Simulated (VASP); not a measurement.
A run of VASP 6.6.1 is set up as follows.

INCAR

```
SYSTEM = MgB2
PREC     = Accurate       ! precision mode
ENCUT    = 520            ! plane-wave cutoff, eV
EDIFF    = 1E-8           ! SCF threshold, eV
ISMEAR   = -1             ! smearing method
SIGMA    = 0.05           ! smearing width, eV
LREAL    = .FALSE.        ! projectors in reciprocal space
LASPH    = .TRUE.         ! aspherical terms in the spheres
NELM     = 120            ! most SCF steps
ALGO     = Normal         ! electronic algorithm
ISIF     = 2              ! what is computed and relaxed
LWAVE    = .FALSE.        ! write WAVECAR
LCHARG   = .FALSE.        ! write CHGCAR
GGA      = CA             ! functional
LEFG     = .TRUE.       
NBANDS   = 11             ! bands
GGA_COMPAT= .FALSE.
```

File KPOINTS:

```
regular mesh
0
G
  15 15 12
  0 0 0
```

POSCAR

```
MgB2
1.0
    3.0850007055      0.0000000000      0.0000000000
   -1.5425003528      2.6716889817      0.0000000000
    0.0000000000      0.0000000000      3.5934600000
Mg B
1 2
Direct
    0.0000000000      0.0000000000      0.0000000000
    0.3333333333      0.6666666667      0.5000000000
    0.6666666667      0.3333333333      0.5000000000
```

Potentials or basis: VASP PAW LDA potentials, release 64 (Mg, B).

Launch:

```bash
$ cat potpaw_LDA.64/Mg/POTCAR potpaw_LDA.64/B/POTCAR > POTCAR
$ mpirun -np 1 vasp_std > vasp.out
```

Q: What does it give for the pressure?

A: -10.0 GPa.

Q: Estimate the band gap on the k mesh.

A: Zero (bands 4 and 5 overlap by 3.62 eV).

Electric field gradients, principal values (V/Å²):
| atom | least | middle | greatest (by size) |
| --- | --- | --- | --- |
| 1 Mg | 0.180 | 0.180 | -0.361 |
| 2 B | -9.937 | -9.937 | 19.874 |
| 3 B | -9.937 | -9.937 | 19.874 |

Caveat: the cell differs from its parent crystal (zz strain of +2 %); the cell stands under tension; without QUAD_EFG the Cq values of the log hold for a quadrupole moment of 1 mb, not for the nuclei.

The VASP run behind this (3 atoms in its input) took 30 s (wall time) on one MPI rank of Intel Xeon 8481C. The host was shared with other jobs, which can slow a run.
